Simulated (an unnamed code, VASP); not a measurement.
## One calculation of Ca4Pt, two programs

Contents of INCAR:

```
SYSTEM = Ca4Pt
ALGO = Fast
EDIFF = 1E-7
ENCUT = 520
GGA = PE
ISIF = 2
ISMEAR = 0
LASPH = .True.
LCHARG = .False.
LREAL = .False.
LWAVE = .False.
NBANDS = 33
NELM = 80
PREC = Accurate
SIGMA = 0.1
```

File KPOINTS:

```
k-points
0
Gamma
  8 8 8
  0 0 0
```

Contents of POSCAR:

```
Ca4Pt
1.0
    5.5528422862      0.0000000000      0.0000000000
    0.0000000000      5.5528422862      0.0000000000
    0.0000000000      0.0000000000      5.5528422862
Ca Pt
4 1
Direct
    0.0000000000      0.5000000000      0.5000000000
    0.5000000000      0.0000000000      0.5000000000
    0.5000000000      0.5000000000      0.0000000000
    0.0000000000      0.0000000000      0.0000000000
    0.5000000000      0.5000000000      0.5000000000
```

Input for the unnamed code:

```yaml
crystal:
  lattice:
    - [5.5528422862, 0.0, 0.0]
    - [0.0, 5.5528422862, 0.0]
    - [0.0, 0.0, 5.5528422862]
  atoms:
    - { symbol: Ca, position: [0.0, 0.5, 0.5] }
    - { symbol: Ca, position: [0.5, 0.0, 0.5] }
    - { symbol: Ca, position: [0.5, 0.5, 0.0] }
    - { symbol: Ca, position: [0.0, 0.0, 0.0] }
    - { symbol: Pt, position: [0.5, 0.5, 0.5] }
basis:
  ecutwfc: 420
kpoints:
  mp_grid: { grid: [8, 8, 8] }
hamiltonian:
  xc: pbe
scf:
  occupations: { method: gaussian, width: 0.1 }
output:
  forces: true
  stress: true
  eigenvalues: true
```

Alike in both runs: task single point; functional PBE; k mesh 8 × 8 × 8; occupations gaussian, width 0.1 eV; no spin polarisation.

|  | VASP | unnamed code |
| --- | --- | --- |
| version | VASP 6.6.1 | unnamed code |
| potentials or method | VASP PAW PBE potentials, release 64 (Ca_sv, Pt) | scalar-relativistic, plane waves, PAW |
| plane-wave cutoff (eV) | 520 | 420 |
| valence electrons in the cell | 50 | 58 |

|  | VASP | unnamed code | unnamed code less VASP |
| --- | --- | --- | --- |
| gap on the k mesh at the Fermi level (eV) | none | none | - |
| pressure (GPa) | 2.1 | 2.1 | -0.06 |

A gap of «none» marks a metal or a gap that the smearing closes. With one functional, cell and mesh, what is left measures potentials, basis and numerics. VASP's potentials hold 50 valence electrons a cell and the unnamed code's 58, so a difference there can come from the potentials and not from the codes.

Neither program's run includes spin-orbit coupling.

How long it took:

|  | unnamed code | VASP |
| --- | --- | --- |
| wall time | 4.7 s | not given |
| run on | 1 thread | 1 core |
| processor | AMD EPYC 9R14 (Zen 4) | Intel Xeon 6975P-C (Granite Rapids) |
| launch command | `dft run input.yaml --threads 1 --pin off --max-ram 2048MiB --backend cpu --events-out ev --progress --plain --runs-dir out` | `mpirun -np 1 vasp_std > vasp.out` |

Each run was timed once on a host shared with other jobs, which can slow it. A run may also have computed things that aren't shown. The unnamed code was a development build.
